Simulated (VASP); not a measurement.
# Mo6Cl in VASP: single point with LDA

Aim: the single point of Mo6Cl with LDA.

Everything below comes from runs of VASP 6.6.1. Logs are shortened: lines on timing, memory, paths and dates and some standing lists are left out, and cuts for length are marked.

**1. The cell of the first run**

The cell holds a slab with vacuum, 7 atoms: a = 4.400 Å, b = 4.400 Å, c = 21.201 Å, α = 90.00°, β = 90.00°, γ = 120.00°.

**2. Single point, LDA, collinear spin**

INCAR

```
ALGO = Normal
DIPOL = 0.5 0.5 0.317
EDIFF = 1E-6
ENCUT = 400
GGA_COMPAT = False
IDIPOL = 3
ISIF = 2
ISMEAR = 0
ISPIN = 2
LASPH = True
LCHARG = False
LDIPOL = True
LMAXMIX = 4
LORBIT = 11
LREAL = False
LWAVE = False
MAGMOM = 0 0 0 0 0 0 1
NBANDS = 58
NELM = 200
NELMDL = -8
PREC = Accurate
SIGMA = 0.1
```

KPOINTS

```
k-points
0
Gamma
  6 6 1
```

POSCAR

```
Mo6Cl
1.0
    4.4001385488      0.0000000000      0.0000000000
   -2.2000692744      3.8106317634      0.0000000000
    0.0000000000      0.0000000000     21.2005753829
Mo Cl
6 1
Direct
    0.6666666667      0.3333333333      0.1886741245
    0.3333333333      0.6666666667      0.2310396973
    0.0000000000      0.0000000000      0.2734052701
    0.6666666667      0.3333333333      0.3124362099
    0.3333333333      0.6666666667      0.3502635551
    0.0000000000      0.0000000000      0.3868090953
    0.5000000000      0.0000000000      0.4745425632
```

Potentials or basis: VASP PAW LDA potentials, release 64 (Mo_sv, Cl).

Command:

```console
> cat potpaw_LDA.64/Mo_sv/POTCAR potpaw_LDA.64/Cl/POTCAR > POTCAR
> mpirun -np 1 vasp_std > vasp.out
```

OUTCAR:

```text
EDIFF = 1E-6
   ENCUT = 400
   ISIF = 2
   ISMEAR = 0
   ISPIN = 2
   LASPH = True
   LORBIT = 11
   LREAL = False
   NELM = 200
   NELMDL = -8
   PREC = Accurate

 ion  position               nearest neighbor table
   1  0.667  0.333  0.189-   4 2.62   2 2.69   2 2.69   2 2.69   3 3.11   3 3.11   3 3.11
   2  0.333  0.667  0.231-   5 2.53   1 2.69   3 2.69   1 2.69   3 2.69   3 2.69   1 2.69   4 3.07
                             4 3.07   4 3.07
   3  0.000  0.000  0.273-   6 2.40   4 2.67   4 2.67   4 2.67   2 2.69   2 2.69   2 2.69   5 3.02
                             5 3.02   5 3.02   1 3.11   1 3.11   1 3.11
   4  0.667  0.333  0.312-   1 2.62   5 2.66   5 2.66   5 2.66   3 2.67   3 2.67   3 2.67   6 2.99
                             6 2.99   6 2.99   2 3.07   2 3.07   2 3.07
   5  0.333  0.667  0.350-   2 2.53   6 2.66   6 2.66   6 2.66   4 2.66   4 2.66   4 2.66   7 2.92
                             3 3.02   3 3.02   3 3.02
   6  0.000  0.000  0.387-   3 2.40   5 2.66   5 2.66   5 2.66   7 2.88   7 2.88   4 2.99   4 2.99
                             4 2.99
   7  0.500  0.000  0.475-   6 2.88   6 2.88   5 2.92

  LATTYP: Found a hexagonal cell.
 ALAT       =     4.4001385488
 C/A-ratio  =     4.8181608710

  Lattice vectors:

 A1 = (   4.4001385488,   0.0000000000,   0.0000000000)
 A2 = (  -2.2000692744,   3.8106317634,   0.0000000000)
 A3 = (   0.0000000000,   0.0000000000,  21.2005753829)

Analysis of symmetry for initial positions (statically):
=====================================================================
 Subroutine PRICEL returns:
 Original cell was already a primitive cell.

 Routine SETGRP: Setting up the symmetry group for a
 hexagonal supercell.

 Subroutine GETGRP returns: Found  2 space group operations
 (whereof  2 operations were pure point group operations)
 out of a pool of 24 trial point group operations.

The static configuration has the point symmetry C_1h.

Analysis of symmetry for dynamics (positions and initial velocities):
=====================================================================
 Subroutine PRICEL returns:
 Original cell was already a primitive cell.

 Routine SETGRP: Setting up the symmetry group for a
 hexagonal supercell.

 Subroutine GETGRP returns: Found  2 space group operations
 (whereof  2 operations were pure point group operations)
 out of a pool of 24 trial point group operations.

The dynamic configuration has the point symmetry C_1h.

Analysis of structural, dynamic, and magnetic symmetry:
=====================================================================
 Subroutine PRICEL returns:
 Original cell was already a primitive cell.

 Routine SETGRP: Setting up the symmetry group for a
 hexagonal supercell.

 Subroutine GETGRP returns: Found  2 space group operations
 (whereof  2 operations were pure point group operations)
 out of a pool of 24 trial point group operations.

The overall configuration has the point symmetry C_1h.

 Subroutine INISYM returns: Found  2 space group operations
 (whereof  2 operations are pure point group operations),
 and found     1 'primitive' translations

----------------------------------------------------------------------------------------

                                     Primitive cell

  volume of cell :     355.4766

  direct lattice vectors                    reciprocal lattice vectors
     4.400138549  0.000000000  0.000000000     0.227265571  0.131211839  0.000000000
    -2.200069274  3.810631763  0.000000000     0.000000000  0.262423677  0.000000000
     0.000000000  0.000000000 21.200575383     0.000000000  0.000000000  0.047168531

  length of vectors
     4.400138549  4.400138549 21.200575383     0.262423677  0.262423677  0.047168531

  position of ions in fractional coordinates (direct lattice)
     0.666666667  0.333333333  0.188674124
     0.333333333  0.666666667  0.231039697
     0.000000000  0.000000000  0.273405270
     0.666666667  0.333333333  0.312436210
     0.333333333  0.666666667  0.350263555
     0.000000000  0.000000000  0.386809095
     0.500000000  0.000000000  0.474542563

  ion indices of the primitive-cell ions
   primitive index   ion index
                 1           1
                 2           2
                 3           3
                 4           4
                 5           5
                 6           6
                 7           7

----------------------------------------------------------------------------------------

 KPOINTS: k-points

Automatic generation of k-mesh.
 Grid dimensions read from file:
 generate k-points for:    6    6    1

 Generating k-lattice:

  Cartesian coordinates                     Fractional coordinates (reciprocal lattice)
     0.037877595  0.021868640  0.000000000     0.166666667  0.000000000  0.000000000
     0.000000000  0.043737280  0.000000000     0.000000000  0.166666667  0.000000000
     0.000000000  0.000000000  0.047168531     0.000000000  0.000000000  1.000000000

  Length of vectors
     0.043737280  0.043737280  0.047168531

  Shift w.r.t. Gamma in fractional coordinates (k-lattice)
     0.000000000  0.000000000  0.000000000

 Subroutine IBZKPT returns following result:
 ===========================================

 Found     13 irreducible k-points:

 Following reciprocal coordinates:
            Coordinates               Weight
  0.000000  0.000000  0.000000      1.000000
  0.166667  0.000000  0.000000      4.000000
  0.000000  0.166667  0.000000      2.000000
  0.333333  0.000000  0.000000      4.000000
  0.000000  0.333333  0.000000      2.000000
  0.500000  0.000000  0.000000      2.000000
  0.000000  0.500000  0.000000      1.000000
  0.166667  0.166667  0.000000      4.000000
 -0.333333  0.166667  0.000000      2.000000
  0.333333  0.166667  0.000000      4.000000
 -0.166667  0.500000  0.000000      4.000000
  0.500000  0.333333  0.000000      4.000000
  0.333333  0.333333  0.000000      2.000000
   k-points           NKPTS =     13   k-points in BZ     NKDIM =     13   number of bands    NBANDS=     58
   number of dos      NEDOS =    301   number of ions     NIONS =      7
   total plane-waves  NPLWV = 126000
   dimension x,y,z NGX =    30 NGY =   30 NGZ =  140
   dimension x,y,z NGXF=    60 NGYF=   60 NGZF=  280
   ions per type =               6   1
   NGX,Y,Z   is equivalent  to a cutoff of  11.33, 11.33, 10.98 a.u.
   NGXF,Y,Z  is equivalent  to a cutoff of  22.67, 22.67, 21.96 a.u.
 SYSTEM =  unknown system
   PREC   = accura    normal or accurate (medium, high low for compatibility)
   ISTART =      0    job   : 0-new  1-cont  2-samecut
   ICHARG =      2    charge: 1-file 2-atom 10-const
   ISPIN  =      2    spin polarized calculation?
   LNONCOLLINEAR =      F non collinear calculations
   LSORBIT =      F    spin-orbit coupling
   LASPH  =      T    aspherical Exc in radial PAW
   ENCUT  =  400.0 eV  29.40 Ry    5.42 a.u.   7.18  7.18 34.57*2*pi/ulx,y,z
   NELM   =    200;   NELMIN=  2; NELMDL= -8     # of ELM steps
   EDIFF  = 0.1E-05   stopping-criterion for ELM
   LREAL  =      F    real-space projection
   EDIFFG = 0.1E-04   stopping-criterion for IOM
   NSW    =      0    number of steps for IOM
   IBRION =     -1    ionic relax: 0-MD 1-quasi-New 2-CG
   NFREE  =      0    steps in history (QN), initial steepest desc. (CG)
   ISIF   =      2    stress and relaxation
   ISYM   =      2    0-nonsym 1-usesym 2-fastsym
   POTIM  = 0.5000    time-step for ionic-motion
   TEBEG  =    0.0;   TEEND  =   0.0 temperature during run
   PSTRESS=    0.0 pullay stress
   NELECT =      91.0000    total number of electrons
   NUPDOWN=      -1.0000    fix difference up-down
   EMIN   =  10.00;   EMAX   =-10.00  energy-range for DOS
   EFERMI =   0.00;   METHOD = LEGACY
   ISMEAR =     0;   SIGMA  =   0.10  broadening in eV -4-tet -1-fermi 0-gaus
   EFERMI_NEDOS =   21; number of points for ismear=-14 and -15
   IALGO  =     38    algorithm
   IMIX   =      4    mixing-type and parameters
     AMIX     =   0.40;   BMIX     =  1.00
     AMIX_MAG =   1.60;   BMIX_MAG =  1.00
  volume/ion in A,a.u.               =      50.78       342.70
  Fermi-wavevector in a.u.,A,eV,Ry     =   1.039485  1.964342 14.701495  1.080529
  Thomas-Fermi vector in A             =   2.174018
   LORBIT       =     11    0 simple, 1 ext, 2 COOP (PROOUT), +10 PAW based schemes
   GGA     = CA    functional components
   LHFCALC =     F    Hartree Fock is set to
   AEXX    =    0.0000 exact exchange contribution
   IVDW    =     0    specifies the selected vdW correction
   LEPSILON=     F    determine dielectric tensor
   LRPA    =     F    only Hartree local field effects (RPA)
 spin polarized calculation
 Gauss-broadening in eV      SIGMA  =   0.10
  energy-cutoff  :      400.00
  volume of cell :      355.48
 maximum number of plane-waves:      6513
 NGX is ok and might be reduce to    30

 dipolmoment           0.000000      0.000000     -0.630554 electrons x Angstroem

 number of electron      91.0000004 magnetization       0.0002889

 dipolmoment           0.000000      0.000000      0.187723 electrons x Angstroem

 Free energy of the ion-electron system (eV)
  ---------------------------------------------------
  ext. energy  EPLUGINS =         0.00000000
  ---------------------------------------------------
  free energy    TOTEN  =       -69.84860025 eV

  energy without entropy =      -69.81104206  energy(sigma->0) =      -69.82982116

 E-fermi :   0.2717     XC(G=0):  -5.1362

 val. band max:        0.2283780063   @ k =  -0.3333   0.1667   0.0000
 cond. band min:       0.2800641223   @ k =   0.5000   0.0000   0.0000
 fundamental gap:      0.0516861159
 Fermi energy:         0.2717047852

 spin component 1

 k-point     1 :       0.0000    0.0000    0.0000
  band No.  band energies     occupation
      1     -60.5558      1.00000
      2     -60.2802      1.00000
      3     -60.2100      1.00000
      4     -60.2044      1.00000
      5     -60.0566      1.00000
      6     -59.9745      1.00000
[... 769 lines left out ...]
     56       2.7466      0.00000
     57       2.9578      0.00000
 Fermi energy:         0.2717047852

 spin component 2

 k-point     1 :       0.0000    0.0000    0.0000
  band No.  band energies     occupation
      1     -60.5558      1.00000
      2     -60.2802      1.00000
      3     -60.2100      1.00000
      4     -60.2044      1.00000
      5     -60.0566      1.00000
      6     -59.9745      1.00000
[... 769 lines left out ...]
     56       2.7467      0.00000
     57       2.9579      0.00000
 [bands above 57 left out]

------------------------ aborting loop because EDIFF is reached ----------------------------------------

 vacuum level on the upper side and lower side of the slab       (xc-potential included)         0.978        -0.990

  FORCE on cell =-STRESS in cart. coord.  units (eV):
  Direction    XX          YY          ZZ          XY          YZ          ZX
  --------------------------------------------------------------------------------------
  -------------------------------------------------------------------------------------
  Total       -9.0752422     -7.1373753     -4.5748017      0.0000000     -1.5082922      0.0000000
  in kB      -40.9032507    -32.1690426    -20.6192030      0.0000000     -6.7980614      0.0000000
  external PRESSURE =     -31.2304987 kB  Pullay stress =       0.0000000 kB

 VOLUME and BASIS-vectors are now :
 -----------------------------------------------------------------------------
  energy-cutoff  :      400.00
  volume of cell :      355.48
      direct lattice vectors                 reciprocal lattice vectors
     4.400138549  0.000000000  0.000000000     0.227265571  0.131211839  0.000000000
    -2.200069274  3.810631763  0.000000000     0.000000000  0.262423677  0.000000000
     0.000000000  0.000000000 21.200575383     0.000000000  0.000000000  0.047168531

 POSITION                                       TOTAL-FORCE (eV/Angst)
 -----------------------------------------------------------------------------------
      2.20007      1.27021      4.00000        -0.000000      0.019723      1.786337
     -0.00000      2.54042      4.89817         0.000000     -0.020427     -0.662865
      0.00000      0.00000      5.79635         0.000000      0.153193     -1.597136
      2.20007      1.27021      6.62383         0.000000     -0.008517     -0.784166
     -0.00000      2.54042      7.42579         0.000000      0.260492      0.863054
      0.00000      0.00000      8.20058        -0.000000      0.098623      2.117784
      2.20007      0.00000     10.06058         0.000000     -0.503087     -1.723009
 -----------------------------------------------------------------------------------
    total drift:                                0.000000     -0.000009      0.000598

  FREE ENERGIE OF THE ION-ELECTRON SYSTEM (eV)
  ---------------------------------------------------
  free  energy   TOTEN  =       -69.8486002519 eV

  energy  without entropy=      -69.8110420627  energy(sigma->0) =      -69.82982116

 vacuum level on the upper side and lower side of the slab         6.135         4.109

 total charge

# of ion       s       p       d       tot
------------------------------------------
    1        2.365   6.044   4.023  12.432
    2        2.421   6.171   4.015  12.607
    3        2.403   6.199   4.078  12.680
    4        2.391   6.199   4.028  12.618
    5        2.401   6.188   4.066  12.656
    6        2.371   6.100   4.067  12.538
    7        1.601   3.405   0.000   5.006
--------------------------------------------------
tot         15.953  40.305  24.278  80.537

 magnetization (x)

# of ion       s       p       d       tot
------------------------------------------
    1        0.000   0.000   0.000   0.000
    2        0.000   0.000  -0.000   0.000
    3       -0.000   0.000   0.000   0.000
    4        0.000  -0.000  -0.000  -0.000
    5        0.000   0.000   0.000   0.000
    6        0.000   0.000   0.000   0.000
    7        0.000  -0.000   0.000  -0.000
--------------------------------------------------
tot          0.000   0.000   0.000   0.000
```

Run time: 32 min. Hardware: 1 thread of Intel Xeon 8259CL, shared host; peak memory 0.43 GiB.

Results:

```
Free energy                                           : -69.8486 eV
Largest force                                         : 2.120 eV/Å
Net moment                                            : 0.00 μB per cell
Valence electrons inside the program's atomic spheres : Mo 12.43, 12.61, 12.68, 12.62, 12.66, 12.54; Cl 5.01
```

Forces on the atoms (eV/Å):
```
Mo   0.000  0.020  1.786
Mo   0.000 -0.020 -0.663
Mo   0.000  0.153 -1.597
Mo   0.000 -0.009 -0.784
Mo   0.000  0.260  0.863
Mo   0.000  0.099  2.118
Cl   0.000 -0.503 -1.723
```

Levels at points of the mesh, in eV from the Fermi level:
Spin up:
```tsv
k point	band 42	band 43	band 44	band 45	band 46	band 47	band 48	band 49	band 50	band 51
(0.00, 0.00, 0.00)	-1.37	-1.26	-1.26	-1.01	-0.67	0.62	1.22	1.25	1.33	1.58
(0.50, 0.00, 0.00)	-1.51	-1.21	-0.54	-0.08	0.01	0.16	0.58	1.11	1.42	1.53
(0.00, 0.50, 0.00)	-1.35	-1.16	-0.35	0.02	0.08	0.13	0.49	0.89	1.38	1.56
```
Spin down:
```
           k point  band 43  band 44  band 45  band 46  band 47  band 48  band 49  band 50
(0.00, 0.00, 0.00)    -1.26    -1.26    -1.01    -0.67     0.62     1.22     1.25     1.33
(0.50, 0.00, 0.00)    -1.21    -0.54    -0.08     0.01     0.16     0.58     1.11     1.42
(0.00, 0.50, 0.00)    -1.16    -0.35     0.02     0.08     0.13     0.49     0.89     1.38
```
